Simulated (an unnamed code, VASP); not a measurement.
One calculation of Mg2Ti3O3, two programs

INCAR

```
PREC     = Accurate       # precision mode
ENCUT    = 600            # plane-wave cutoff, eV
EDIFF    = 1E-6           # SCF threshold, eV
ISMEAR   = 0              # smearing method
SIGMA    = 0.2            # smearing width, eV
LREAL    = F              # projectors in reciprocal space
LASPH    = T              # aspherical terms in the spheres
NELM     = 150            # most SCF steps
ALGO     = Normal         # electronic algorithm
ISIF     = 3              # what is computed and relaxed
LWAVE    = F              # write WAVECAR
LCHARG   = F              # write CHGCAR
ISPIN    = 2              # spin polarisation
MAGMOM   = 0 0 1 1 1 0 0 0 # initial moments
LORBIT   = 11             # projections on sites
LMAXMIX  = 4              # l up to which the mixer works
GGA      = PE             # functional
IBRION   = 2              # ionic algorithm
NSW      = 36             # ionic steps
EDIFFG   = -0.08          # ionic threshold
```

File KPOINTS:

```
Automatic mesh
0
Gamma
  4 4 3
```

The input POSCAR:

```
Mg2Ti3O3
1.0
    4.8413586300      0.0000000000      0.0000000000
   -2.4206793200      4.1927395600      0.0000000000
    0.0000000000      0.0000000000      5.1828025800
Mg Ti O
2 3 3
Direct
    0.3333333300      0.6666666700      0.5000000000
    0.6666666700      0.3333333300      0.5000000000
    0.0000000000      0.0000000000      0.0000000000
    0.3333333300      0.6666666700      0.0000000000
    0.6666666700      0.3333333300      0.0000000000
    0.7572424900      0.0000000000      0.5000000000
    0.0000000000      0.7572424900      0.5000000000
    0.2427575100      0.2427575100      0.5000000000
```

Input for the unnamed code:

```yaml
crystal:
  lattice:
    - [4.84135863, 0.0, 0.0]
    - [-2.42067932, 4.19273956, 0.0]
    - [0.0, 0.0, 5.18280258]
  atoms:
    - { symbol: Mg, position: [0.33333333, 0.66666667, 0.5] }
    - { symbol: Mg, position: [0.66666667, 0.33333333, 0.5] }
    - { symbol: Ti, position: [0.0, 0.0, 0.0], spin: 1.0 }
    - { symbol: Ti, position: [0.33333333, 0.66666667, 0.0], spin: 1.0 }
    - { symbol: Ti, position: [0.66666667, 0.33333333, 0.0], spin: 1.0 }
    - { symbol: O, position: [0.75724249, 0.0, 0.5] }
    - { symbol: O, position: [0.0, 0.75724249, 0.5] }
    - { symbol: O, position: [0.24275751, 0.24275751, 0.5] }
basis:
  ecutwfc: 420
kpoints:
  mp_grid: { grid: [4, 4, 3] }
hamiltonian:
  xc: pbe
scf:
  occupations: { method: gaussian, width: 0.2 }
  lower_state_search: "off"
output:
  forces: true
  stress: true
  eigenvalues: true
  populations: true
magnetization:
  spin_polarized: true
relax:
  adjacent_minimum: "off"
  f_tol: 0.08
  max_steps: 16
  cell: { stress_tol: 0.8 }
```

Alike in both runs: task relaxation of cell and atoms; functional PBE; k mesh 4 × 4 × 3; occupations gaussian, width 0.2 eV; collinear spin.

|  | VASP | unnamed code |
| --- | --- | --- |
| version | VASP 6.6.1 | unnamed code |
| potentials or method | VASP PAW PBE potentials, release 64 (Mg, Ti_sv, O) | scalar-relativistic, plane waves, PAW |
| plane-wave cutoff (eV) | 600 | 420 |
| valence electrons in the cell | 58 | 74 |

|  | VASP | unnamed code | unnamed code less VASP |
| --- | --- | --- | --- |
| gap on the k mesh at the Fermi level, each at its own relaxed structure (eV) | none | none | - |
| net moment per atom (μB) | 0.58 | 0.58 | -0.004 |
| size of the moment on the site where the two differ most (μB) | 1.32 | 1.26 | -0.059 |
| relaxed volume (Å³/atom) | 16.14 | 16.06 | -0.076 |
| relaxed length of the cell vector where the two differ most in proportion (Å) | 5.285 | 5.248 | -0.0371 |

Site moments also hang on the region over which each program counts them. A gap of «none» marks a metal or a gap that the smearing closes. VASP's potentials hold 58 valence electrons a cell and the unnamed code's 74, so a difference there can come from the potentials and not from the codes.

The k mesh is coarse, so the values compare programs but aren't converged. Noted on VASP's run: the volume moved by over 15 %.

Time and hardware:

|  | unnamed code | VASP |
| --- | --- | --- |
| wall time | 70 s | not given |
| run on | 1 thread | 1 core |
| processor | Intel Xeon 6975P-C (Granite Rapids) | Intel Xeon 8259CL |
| launch command | `dft run input.yaml --threads 1 --pin off --max-ram 2560MiB --backend cpu --events-out ev --progress --plain --runs-dir out` | `mpirun -np 1 vasp_std > vasp.out` |

Each time is that of a single run on a host shared with other jobs, which can slow it. The unnamed code's time covers its whole relaxation, of 8 steps. The unnamed code was a development build.
